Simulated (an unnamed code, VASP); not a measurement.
**Si2W: VASP beside the unnamed code**

```
Si W
1.0
    -1.61435    1.61435    3.93689
     1.61435   -1.61435    3.93689
     1.61435    1.61435   -3.93689
Si W
2 1
Direct
  0.33444 0.33444 0.00000
  0.66556 0.66556 0.00000
  0.00000 0.00000 0.00000
```

Alike in both runs: functional PBE; k mesh 18 × 18 × 18; occupations fermi-dirac, width 0.15 eV; no spin polarisation.

The unnamed code relaxed the structure, and its values are those at the end. VASP's run is a single point on that final structure, the one shown.

|  | VASP | unnamed code |
| --- | --- | --- |
| version | VASP 6.6.1 | unnamed code |
| potentials or method | VASP PAW PBE potentials, release 64 (Si, W_sv) | scalar-relativistic, plane waves, PAW |
| plane-wave cutoff (eV) | 520 | 420 |
| valence electrons in the cell | 22 | 22 |

|  | VASP | unnamed code | unnamed code less VASP |
| --- | --- | --- | --- |
| gap on the k mesh at the Fermi level (eV) | none | none | - |
| pressure (GPa) | 0.1 | 0.0 | -0.09 |

A gap of «none» marks a metal or a gap that the smearing closes. The functional is the same, so the differences come from potentials, cutoffs and numerics.

Spin-orbit coupling is off throughout.

Run times:

|  | VASP | unnamed code |
| --- | --- | --- |
| wall time | not given | 101 s |
| run on | 1 core | 1 thread |
| processor | virtual AMD Turin | Intel Xeon Platinum 8488C (Sapphire Rapids) |
| launch command | `mpirun -np 1 vasp_std > vasp.out` | `dft run input.yaml --threads 1 --pin off --max-ram 2560MiB --backend cpu --events-out ev --progress --plain --runs-dir out` |

Each time is that of a single run on a shared host, so it is rough. The unnamed code's time covers its whole relaxation, of 5 steps. The unnamed code was a development build.
